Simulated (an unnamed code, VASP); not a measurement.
## EuAgSeF in VASP and in the unnamed code

Contents of INCAR:

```
PREC = Accurate ; ENCUT = 520
EDIFF = 1E-7 ; ISMEAR = 0
SIGMA = 0.1 ; LREAL = False
LASPH = True ; NELM = 150
ALGO = Normal ; ISIF = 2
LWAVE = False ; LCHARG = False
ISPIN = 2 ; MAGMOM = 7 7 0 0 0 0 0 0
LORBIT = 11 ; LMAXMIX = 6
LDAU = True ; LDAUTYPE = 2
LDAUL = 3 -1 -1 -1 ; LDAUU = 6 0 0 0
LDAUJ = 0 0 0 0 ; LDAUPRINT = 1
GGA = PE ; NBANDS = 55
```

Contents of KPOINTS:

```
regular mesh
0
Gamma
  4 4 2
```

Contents of POSCAR:

```
EuAgSeF
1.0
    4.1680712600      0.0000000000      0.0000000000
    0.0000000000      4.1680712600      0.0000000000
    0.0000000000      0.0000000000      9.2489249200
Eu Ag Se F
2 2 2 2
Direct
    0.5000000000      0.0000000000      0.3475800000
    0.0000000000      0.5000000000      0.6524200000
    0.0000000000      0.0000000000      0.0000000000
    0.5000000000      0.5000000000      0.0000000000
    0.0000000000      0.5000000000      0.1968000000
    0.5000000000      0.0000000000      0.8032000000
    0.0000000000      0.0000000000      0.5000000000
    0.5000000000      0.5000000000      0.5000000000
```

Input for the unnamed code:

```yaml
crystal:
  lattice:
    - [4.16807126, 0.0, 0.0]
    - [0.0, 4.16807126, 0.0]
    - [0.0, 0.0, 9.24892492]
  atoms:
    - { symbol: Eu, position: [0.5, 0.0, 0.34758], spin: 7.0 }
    - { symbol: Eu, position: [0.0, 0.5, 0.65242], spin: 7.0 }
    - { symbol: Ag, position: [0.0, 0.0, 0.0] }
    - { symbol: Ag, position: [0.5, 0.5, 0.0] }
    - { symbol: Se, position: [0.0, 0.5, 0.1968] }
    - { symbol: Se, position: [0.5, 0.0, 0.8032] }
    - { symbol: F, position: [0.0, 0.0, 0.5] }
    - { symbol: F, position: [0.5, 0.5, 0.5] }
basis:
  ecutwfc: 420
kpoints:
  mp_grid: { grid: [4, 4, 2] }
hamiltonian:
  xc: pbe
  hubbard: { sites: [{ species: Eu, l: f, u_eff: 6.0 }] }
scf:
  occupations: { method: gaussian, width: 0.1 }
  lower_state_search: "off"
output:
  forces: true
  stress: true
  eigenvalues: true
  populations: true
  hubbard: { sites: [{ species: Eu, l: f }] }
magnetization:
  spin_polarized: true
```

Alike in both runs: task single point; functional PBE; k mesh 4 × 4 × 2; occupations gaussian, width 0.1 eV; collinear spin; Hubbard terms Eu f U = 6.0 eV.

|  | VASP | unnamed code |
| --- | --- | --- |
| version | VASP 6.6.1 | unnamed code |
| potentials or method | VASP PAW PBE potentials, release 64 (Eu, Ag, Se, F) | scalar-relativistic, plane waves, PAW |
| plane-wave cutoff (eV) | 520 | 420 |
| valence electrons in the cell | 82 | 118 |

VASP gave:

| Property | Result |
| --- | --- |
| gap on the k mesh at the Fermi level (eV) | 0.66 |
| least direct gap on the mesh (eV) | 0.67 |
| pressure (GPa) | 1.5 |
| rms of the force components (eV/Å) | 0.063 |
| net moment per atom (μB) | 1.75 |
| size of the moment on the site where the two differ most (μB) | 6.73 |

Task: Estimate the unnamed code's values.

Result: gap on the k mesh at the Fermi level (eV): 0.80; least direct gap on the mesh (eV): 0.81; pressure (GPa): 1.6; rms of the force components (eV/Å): 0.073; net moment per atom (μB): 1.75; size of the moment on the site where the two differ most (μB): 6.76.

Site moments also hang on the region over which each program counts them. The programs project onto different local orbitals, so the same U acts differently, and such runs can settle in different states. Atom by atom the forces differ by 0.010 eV/Å (rms over components). VASP's potentials hold 82 valence electrons a cell and the unnamed code's 118, so a difference there can come from the potentials and not from the codes.

Spin-orbit coupling is off throughout.

How long it took:

- unnamed code: 9.6 s of wall time on 8 threads of an Arm Neoverse V1, started by `dft run input.yaml --threads 8 --pin off --max-ram 14336MiB --backend cpu --events-out ev --progress --plain --runs-dir out`.

Each run was timed once on a shared host, so it is rough. A run may also have computed things that aren't shown. The unnamed code was a development build. These times show the scale of the cost.
